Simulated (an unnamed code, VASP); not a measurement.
**In: VASP beside the unnamed code**

```xyz
1
Lattice="0.0000 2.2761 2.2761 2.2761 0.0000 2.2761 2.2761 2.2761 0.0000" Properties=species:S:1:pos:R:3 pbc="T T T"
In    0.0000    0.0000    0.0000
```

Alike in both runs: task single point; functional LDA; k mesh 13 × 13 × 13; occupations fermi-dirac, width 0.1 eV; no spin polarisation.

|  | VASP | unnamed code |
| --- | --- | --- |
| version | VASP 6.6.1 | unnamed code |
| potentials or method | VASP PAW LDA potentials, release 64 (In_d), cutoff 520 eV | plane waves (420 eV) with PAW, scalar-relativistic |
| valence electrons in the cell | 13 | 13 |

```tsv
	VASP	unnamed code	unnamed code less VASP
pressure (GPa)	2.5	2.4	-0.05
```

LDA's correlation is that of Perdew and Zunger in VASP and of Perdew and Wang (1992) in the unnamed code.
